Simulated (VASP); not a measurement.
# KBr3 (P4/mmm) in VASP: a series of runs

Runs on KBr3. Level: PBE. Tasks: single point.

Everything below comes from runs of VASP 6.6.1. Logs are shortened: lines on timing, memory, paths and dates and some standing lists are left out, and cuts for length are marked.

## (1) The cell of the first run

The structure is tetragonal, space group P4/mmm (No. 123). The conventional cell has a = 4.301 Å, b = 4.301 Å, c = 8.443 Å, α = 90.00°, β = 90.00°, γ = 90.00°. Within 4.0 Å of K (site symmetry 4/mmm) lie 4 Br at 3.04 Å. Br (site symmetry 4/mmm) has 4 K at 3.04 Å within 4.0 Å. Within 4.0 Å of Br (site symmetry mmm) lie 4 Br at 3.04 Å.

The cell was generated, and may not be a known phase.

## (2) Single point, PBE

The input, INCAR:

```
PREC = Accurate
ENCUT = 520
EDIFF = 1E-6
ISMEAR = 0
SIGMA = 0.1
LREAL = False
LASPH = True
NELM = 60
ALGO = Normal
ISIF = 2
LWAVE = False
LCHARG = True
GGA = PE
LELF = True
LVHAR = True
NBANDS = 23
```

The input, KPOINTS:

```
regular mesh
0
Gamma
  12 12 6
```

The input, POSCAR:

```
KBr3
1.0
    4.3013811384      0.0000000000      0.0000000000
    0.0000000000      4.3013811384      0.0000000000
    0.0000000000      0.0000000000      8.4428458651
K Br
1 3
Direct
    0.0000000000      0.0000000000      0.0000000000
    0.5000000000      0.5000000000      0.0000000000
    0.0000000000      0.5000000000      0.5000000000
    0.5000000000      0.0000000000      0.5000000000
```

Potentials or basis: VASP PAW PBE potentials, release 64 (K_sv, Br).

On the command line:

```sh
> cat potpaw_PBE.64/K_sv/POTCAR potpaw_PBE.64/Br/POTCAR > POTCAR
> mpirun -np 1 vasp_std > vasp.out
```

OUTCAR:

```text
PREC = Accurate
   ENCUT = 520
   EDIFF = 1E-6
   ISMEAR = 0
   LREAL = False
   LASPH = True
   NELM = 60
   ISIF = 2
   GGA = PE

 ion  position               nearest neighbor table
   1  0.000  0.000  0.000-   2 3.04   2 3.04   2 3.04   2 3.04
   2  0.500  0.500  0.000-   1 3.04   1 3.04   1 3.04   1 3.04
   3  0.000  0.500  0.500-
   4  0.500  0.000  0.500-

  LATTYP: Found a simple tetragonal cell.
 ALAT       =     4.3013811384
 C/A-ratio  =     1.9628220782

  Lattice vectors:

 A1 = (   4.3013811384,   0.0000000000,   0.0000000000)
 A2 = (   0.0000000000,   4.3013811384,   0.0000000000)
 A3 = (   0.0000000000,   0.0000000000,   8.4428458651)

Analysis of symmetry for initial positions (statically):
=====================================================================
 Subroutine PRICEL returns:
 Original cell was already a primitive cell.

 Routine SETGRP: Setting up the symmetry group for a
 simple tetragonal supercell.

 Subroutine GETGRP returns: Found 16 space group operations
 (whereof 16 operations were pure point group operations)
 out of a pool of 16 trial point group operations.

The static configuration has the point symmetry D_4h.

Analysis of symmetry for dynamics (positions and initial velocities):
=====================================================================
 Subroutine PRICEL returns:
 Original cell was already a primitive cell.

 Routine SETGRP: Setting up the symmetry group for a
 simple tetragonal supercell.

 Subroutine GETGRP returns: Found 16 space group operations
 (whereof 16 operations were pure point group operations)
 out of a pool of 16 trial point group operations.

The dynamic configuration has the point symmetry D_4h.

 Subroutine INISYM returns: Found 16 space group operations
 (whereof 16 operations are pure point group operations),
 and found     1 'primitive' translations

----------------------------------------------------------------------------------------

                                     Primitive cell

  volume of cell :     156.2085

  direct lattice vectors                    reciprocal lattice vectors
     4.301381138  0.000000000  0.000000000     0.232483467  0.000000000  0.000000000
     0.000000000  4.301381138  0.000000000     0.000000000  0.232483467  0.000000000
     0.000000000  0.000000000  8.442845865     0.000000000  0.000000000  0.118443475

  length of vectors
     4.301381138  4.301381138  8.442845865     0.232483467  0.232483467  0.118443475

  position of ions in fractional coordinates (direct lattice)
     0.000000000  0.000000000  0.000000000
     0.500000000  0.500000000  0.000000000
     0.000000000  0.500000000  0.500000000
     0.500000000  0.000000000  0.500000000

  ion indices of the primitive-cell ions
   primitive index   ion index
                 1           1
                 2           2
                 3           3
                 4           4

----------------------------------------------------------------------------------------

 KPOINTS: regular mesh

Automatic generation of k-mesh.
 Grid dimensions read from file:
 generate k-points for:   12   12    6

 Generating k-lattice:

  Cartesian coordinates                     Fractional coordinates (reciprocal lattice)
     0.019373622  0.000000000  0.000000000     0.083333333  0.000000000  0.000000000
     0.000000000  0.019373622  0.000000000     0.000000000  0.083333333  0.000000000
     0.000000000  0.000000000  0.019740579     0.000000000  0.000000000  0.166666667

  Length of vectors
     0.019373622  0.019373622  0.019740579

  Shift w.r.t. Gamma in fractional coordinates (k-lattice)
     0.000000000  0.000000000  0.000000000

 Subroutine IBZKPT returns following result:
 ===========================================

 Found    112 irreducible k-points:

 Following reciprocal coordinates:
            Coordinates               Weight
  0.000000  0.000000  0.000000      1.000000
  0.083333  0.000000  0.000000      4.000000
  0.166667  0.000000  0.000000      4.000000
  0.250000  0.000000  0.000000      4.000000
  0.333333  0.000000  0.000000      4.000000
  0.416667  0.000000  0.000000      4.000000
[... 16 lines left out ...]
  0.333333  0.333333  0.000000      4.000000
  0.416667  0.333333  0.000000      8.000000
 [... further k-points ...]
   k-points           NKPTS =    112   k-points in BZ     NKDIM =    112   number of bands    NBANDS=     23
   number of dos      NEDOS =    301   number of ions     NIONS =      4
   total plane-waves  NPLWV =  65536
   dimension x,y,z NGX =    32 NGY =   32 NGZ =   64
   dimension x,y,z NGXF=    64 NGYF=   64 NGZF=  128
   ions per type =               1   3
   NGX,Y,Z   is equivalent  to a cutoff of  12.37, 12.37, 12.60 a.u.
   NGXF,Y,Z  is equivalent  to a cutoff of  24.74, 24.74, 25.20 a.u.
 SYSTEM =  unknown system
   PREC   = accura    normal or accurate (medium, high low for compatibility)
   ISTART =      0    job   : 0-new  1-cont  2-samecut
   ICHARG =      2    charge: 1-file 2-atom 10-const
   ISPIN  =      1    spin polarized calculation?
   LNONCOLLINEAR =      F non collinear calculations
   LSORBIT =      F    spin-orbit coupling
   LASPH  =      T    aspherical Exc in radial PAW
   ENCUT  =  520.0 eV  38.22 Ry    6.18 a.u.   8.00  8.00 15.70*2*pi/ulx,y,z
   NELM   =     60;   NELMIN=  2; NELMDL= -5     # of ELM steps
   EDIFF  = 0.1E-05   stopping-criterion for ELM
   LREAL  =      F    real-space projection
   EDIFFG = 0.1E-04   stopping-criterion for IOM
   NSW    =      0    number of steps for IOM
   IBRION =     -1    ionic relax: 0-MD 1-quasi-New 2-CG
   NFREE  =      0    steps in history (QN), initial steepest desc. (CG)
   ISIF   =      2    stress and relaxation
   ISYM   =      2    0-nonsym 1-usesym 2-fastsym
   POTIM  = 0.5000    time-step for ionic-motion
   TEBEG  =    0.0;   TEEND  =   0.0 temperature during run
   PSTRESS=    0.0 pullay stress
   NELECT =      30.0000    total number of electrons
   NUPDOWN=      -1.0000    fix difference up-down
   EMIN   =  10.00;   EMAX   =-10.00  energy-range for DOS
   EFERMI =   0.00;   METHOD = LEGACY
   ISMEAR =     0;   SIGMA  =   0.10  broadening in eV -4-tet -1-fermi 0-gaus
   EFERMI_NEDOS =   21; number of points for ismear=-14 and -15
   IALGO  =     38    algorithm
   IMIX   =      4    mixing-type and parameters
     AMIX     =   0.40;   BMIX     =  1.00
     AMIX_MAG =   1.60;   BMIX_MAG =  1.00
  volume/ion in A,a.u.               =      39.05       263.54
  Fermi-wavevector in a.u.,A,eV,Ry     =   0.944525  1.784894 12.138144  0.892128
  Thomas-Fermi vector in A             =   2.072339
   LORBIT       =      0    0 simple, 1 ext, 2 COOP (PROOUT), +10 PAW based schemes
   GGA     = PE    functional components
   LHFCALC =     F    Hartree Fock is set to
   AEXX    =    0.0000 exact exchange contribution
   IVDW    =     0    specifies the selected vdW correction
   LEPSILON=     F    determine dielectric tensor
   LRPA    =     F    only Hartree local field effects (RPA)
 non-spin polarized calculation
 Gauss-broadening in eV      SIGMA  =   0.10
  energy-cutoff  :      520.00
  volume of cell :      156.21
 maximum number of plane-waves:      4288
 NGX is ok and might be reduce to    32

 number of electron      29.9999992 magnetization

 Free energy of the ion-electron system (eV)
  ---------------------------------------------------
  ext. energy  EPLUGINS =         0.00000000
  ---------------------------------------------------
  free energy    TOTEN  =        -8.65669313 eV

  energy without entropy =       -8.64391643  energy(sigma->0) =       -8.65030478

 E-fermi :  -1.4999     XC(G=0):  -7.0927

 val. band max:       -1.5253585238   @ k =   0.0833   0.0000   0.0000
 cond. band min:      -1.4985784764   @ k =   0.0000   0.0000   0.5000
 fundamental gap:      0.0267800474
 Fermi energy:        -1.4998606082

 k-point     1 :       0.0000    0.0000    0.0000
  band No.  band energies     occupation
      1     -29.3045      2.00000
      2     -16.5234      2.00000
      3     -14.5698      2.00000
      4     -13.8187      2.00000
      5     -12.8816      2.00000
      6     -12.7951      2.00000
[... 15 lines left out ...]
     22       7.1535      0.00000
     23       7.1536      0.00000

 k-point     2 :       0.0833    0.0000    0.0000
  band No.  band energies     occupation
      1     -29.3040      2.00000
      2     -16.4951      2.00000
      3     -14.6093      2.00000
      4     -13.8550      2.00000
      5     -12.8807      2.00000
      6     -12.7929      2.00000
[... 15 lines left out ...]
     22       7.1508      0.00000
     23       7.1994      0.00000

 k-point     3 :       0.1667    0.0000    0.0000
  band No.  band energies     occupation
      1     -29.3028      2.00000
      2     -16.4111      2.00000
      3     -14.7235      2.00000
      4     -13.9426      2.00000
      5     -12.8783      2.00000
      6     -12.7867      2.00000
[... 15 lines left out ...]
     22       7.1387      0.00000
     23       7.3338      0.00000

 k-point     4 :       0.2500    0.0000    0.0000
  band No.  band energies     occupation
      1     -29.3011      2.00000
      2     -16.2750      2.00000
      3     -14.9006      2.00000
      4     -14.0440      2.00000
      5     -12.8750      2.00000
      6     -12.7783      2.00000
[... 15 lines left out ...]
     22       7.4793      0.00000
     23       7.5492      0.00000

 k-point     5 :       0.3333    0.0000    0.0000
  band No.  band energies     occupation
      1     -29.2994      2.00000
      2     -16.0929      2.00000
      3     -15.1235      2.00000
      4     -14.1316      2.00000
      5     -12.8717      2.00000
      6     -12.7698      2.00000
[... 434 lines left out ...]
 k-point    22 :       0.5000    0.2500    0.0000
  band No.  band energies     occupation
      1     -29.2949      2.00000
      2     -15.5773      2.00000
      3     -15.5766      2.00000
      4     -14.0182      2.00000
      5     -12.8635      2.00000
      6     -12.8353      2.00000
[... 15 lines left out ...]
     22       6.8816      0.00000
     23       8.3901      0.00000

 k-point    23 :       0.3333    0.3333    0.0000
  band No.  band energies     occupation
      1     -29.2950      2.00000
      2     -15.8133      2.00000
      3     -15.3161      2.00000
      4     -13.9587      2.00000
      5     -12.8790      2.00000
      6     -12.8637      2.00000
[... 15 lines left out ...]
     22       7.2943      0.00000
     23       7.4318      0.00000

 k-point    24 :       0.4167    0.3333    0.0000
  band No.  band energies     occupation
      1     -29.2939      2.00000
      2     -15.6838      2.00000
      3     -15.4248      2.00000
      4     -13.9113      2.00000
      5     -12.8797      2.00000
      6     -12.8617      2.00000
[... 15 lines left out ...]
     22       6.8928      0.00000
     23       7.7665      0.00000

 [... further k-points ...]

------------------------ aborting loop because EDIFF is reached ----------------------------------------

  FORCE on cell =-STRESS in cart. coord.  units (eV):
  Direction    XX          YY          ZZ          XY          YZ          ZX
  --------------------------------------------------------------------------------------
  -------------------------------------------------------------------------------------
  Total        0.0220174      0.0220174     -0.0098627      0.0000000      0.0000000      0.0000000
  in kB        0.2258245      0.2258245     -0.1011581      0.0000000      0.0000000      0.0000000
  external PRESSURE =       0.1168303 kB  Pullay stress =       0.0000000 kB

 VOLUME and BASIS-vectors are now :
 -----------------------------------------------------------------------------
  energy-cutoff  :      520.00
  volume of cell :      156.21
      direct lattice vectors                 reciprocal lattice vectors
     4.301381138  0.000000000  0.000000000     0.232483467  0.000000000  0.000000000
     0.000000000  4.301381138  0.000000000     0.000000000  0.232483467  0.000000000
     0.000000000  0.000000000  8.442845865     0.000000000  0.000000000  0.118443475

 POSITION                                       TOTAL-FORCE (eV/Angst)
 -----------------------------------------------------------------------------------
      0.00000      0.00000      0.00000         0.000000      0.000000      0.000000
      2.15069      2.15069      0.00000         0.000000      0.000000      0.000000
      0.00000      2.15069      4.22142         0.000000      0.000000      0.000000
      2.15069      0.00000      4.22142         0.000000      0.000000      0.000000
 -----------------------------------------------------------------------------------
    total drift:                                0.000000     -0.000000     -0.000000

  FREE ENERGIE OF THE ION-ELECTRON SYSTEM (eV)
  ---------------------------------------------------
  free  energy   TOTEN  =        -8.6566931298 eV

  energy  without entropy=       -8.6439164319  energy(sigma->0) =       -8.65030478
```

Wall time 2.6 min (1 thread of Intel Xeon 6975P-C (Granite Rapids), shared host); peak memory 0.48 GiB.

What came out:

| Property | Result |
| --- | --- |
| Free energy | -8.6567 eV |
| Pressure | 0.0 GPa |
| Band gap on the k mesh | zero (bands 15 and 16 overlap by 1.53 eV) |

Levels at points of the mesh, in eV from the Fermi level:
```csv
k point,band 11,band 12,band 13,band 14,band 15,band 16,band 17,band 18,band 19,band 20
"(0.00, 0.00, 0.00)",-0.51,-0.27,0.00,0.00,0.56,0.56,4.62,6.30,6.38,7.76
"(0.50, 0.00, 0.00)",-1.82,-1.67,-1.61,-1.22,-0.38,-0.22,6.80,6.94,7.36,8.56
"(0.50, 0.50, 0.00)",-1.46,-0.57,-0.57,-0.12,1.22,1.24,6.94,7.22,7.22,7.60
"(0.00, 0.00, 0.50)",-0.51,-0.41,0.00,0.00,0.56,0.56,5.64,6.14,6.34,6.54
"(0.50, 0.00, 0.50)",-1.82,-1.69,-1.60,-1.13,-0.39,-0.31,6.75,7.22,7.54,7.91
"(0.50, 0.50, 0.50)",-1.48,-0.53,-0.53,-0.09,1.22,1.24,6.35,6.75,6.75,7.08
```

## (3) Single point, PBE

The input, INCAR:

```
PREC = Accurate ; ENCUT = 520
EDIFF = 1E-6 ; ISMEAR = 0
SIGMA = 0.1 ; LREAL = F
LASPH = T ; NELM = 80
ALGO = Normal ; ISIF = 2
LWAVE = F ; LCHARG = T
GGA = PE ; LELF = T
LVHAR = T ; NBANDS = 23
```

The input, KPOINTS:

```
Automatic mesh
0
Gamma
  10 10 10
```

The input, POSCAR:

```
KBr3
1.0
    4.3040229866      0.0000000000      0.0000000000
    0.0000000000      4.3040229866      0.0000000000
    0.0000000000      0.0000000000      8.4408138781
K Br
1 3
Direct
    0.0000000000      0.0000000000      0.0000000000
    0.5000000000      0.5000000000      0.0000000000
    0.0000000000      0.5000000000      0.5000000000
    0.5000000000      0.0000000000      0.5000000000
```

Potentials or basis: VASP PAW PBE potentials, release 64 (K_sv, Br).

On the command line:

```sh
> cat potpaw_PBE.64/K_sv/POTCAR potpaw_PBE.64/Br/POTCAR > POTCAR
> mpirun -np 1 vasp_std > vasp.out
```

It took 3.4 min on 1 thread of Intel Xeon 6975P-C (Granite Rapids), shared host; peak memory 0.51 GiB.

It converged, with:

| Quantity | Value |
| --- | --- |
| Free energy | -8.6468 eV |
| Pressure | 0.0 GPa |
| Band gap on the k mesh | zero (bands 15 and 16 overlap by 1.56 eV) |

Levels at points of the mesh, in eV from the Fermi level:
```csv
k point,band 11,band 12,band 13,band 14,band 15,band 16,band 17,band 18,band 19,band 20
"(0.00, 0.00, 0.00)",-0.47,-0.26,0.00,0.00,0.60,0.60,4.64,6.31,6.43,7.77
"(0.50, 0.00, 0.00)",-1.78,-1.63,-1.57,-1.21,-0.38,-0.21,6.82,6.96,7.38,8.58
"(0.50, 0.50, 0.00)",-1.42,-0.57,-0.57,-0.11,1.26,1.28,6.97,7.23,7.23,7.61
"(0.00, 0.00, 0.50)",-0.47,-0.40,0.00,0.00,0.60,0.60,5.66,6.17,6.35,6.58
"(0.50, 0.00, 0.50)",-1.78,-1.66,-1.56,-1.12,-0.38,-0.30,6.77,7.24,7.56,7.93
"(0.50, 0.50, 0.50)",-1.44,-0.53,-0.53,-0.09,1.26,1.28,6.37,6.77,6.77,7.12
```

The gap in the log of VASP goes by the Fermi energy; the results here count the filled bands.